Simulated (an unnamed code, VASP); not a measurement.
# Two plane-wave programs on Mo8S15O

```
Mo O S
1.0
     6.33800    0.00000    0.00000
    -3.16900    5.48887    0.00000
     0.00000    0.00000   12.32400
Mo O S
8 1 15
Direct
  0.16667 0.33333 0.24972
  0.16672 0.83336 0.25023
  0.66664 0.33328 0.25023
  0.66664 0.83336 0.25023
  0.32800 0.17200 0.74693
  0.32800 0.65600 0.74693
  0.84400 0.17200 0.74693
  0.83333 0.66667 0.74615
  0.16667 0.33333 0.65773
  0.16707 0.83354 0.61969
  0.66646 0.33293 0.61969
  0.66646 0.83354 0.61969
  0.33358 0.16642 0.12335
  0.33358 0.66717 0.12335
  0.83283 0.16642 0.12335
  0.83333 0.66667 0.12339
  0.16667 0.33333 0.88003
  0.17080 0.83540 0.87161
  0.66460 0.32920 0.87161
  0.66460 0.83540 0.87161
  0.33291 0.16709 0.37687
  0.33291 0.66583 0.37687
  0.83417 0.16709 0.37687
  0.83333 0.66667 0.37691
```

Alike in both runs: functional PBE; k mesh 4 × 4 × 2; occupations fermi-dirac, width 0.01 eV; no spin polarisation.

The unnamed code relaxed the structure, and its values are those at the end. VASP's run is a single point on that final structure, the one shown.

```csv
,VASP,unnamed code
version,VASP 6.6.1,unnamed code
potentials or method,"VASP PAW PBE potentials, release 64 (Mo_sv, O, S)","plane-wave PAW, scalar-relativistic"
plane-wave cutoff (eV),520,420
valence electrons in the cell,208,208
```

The unnamed code gave:

| Item | Value |
| --- | --- |
| gap on the k mesh at the Fermi level (eV) | 0.87 |
| pressure (GPa) | 0.7 |
| rms of the force components (eV/Å) | 0.003 |

Question: Estimate VASP's values.

Answer: gap on the k mesh at the Fermi level (eV): 0.88; pressure (GPa): 0.6; rms of the force components (eV/Å): 0.013.

The unnamed code's warnings: stress scf threshold loose.

Run times:

|  | unnamed code | VASP |
| --- | --- | --- |
| wall time | 170 s | not given |
| run on | 1 thread | 1 MPI rank |
| processor | Arm Neoverse V2 | AMD EPYC 7R13 (Zen 3) |
| GPUs | none | 1 NVIDIA H100 GPU |
| launch command | `dft run input.yaml --threads 1 --pin off --max-ram 3072MiB --backend cpu --events-out ev --progress --plain --runs-dir out` | `mpirun -np 1 vasp_std > vasp.out` |

Each run was timed once on a shared host, so it is rough. The unnamed code's time covers its whole relaxation, of 6 steps. The unnamed code was a development build.
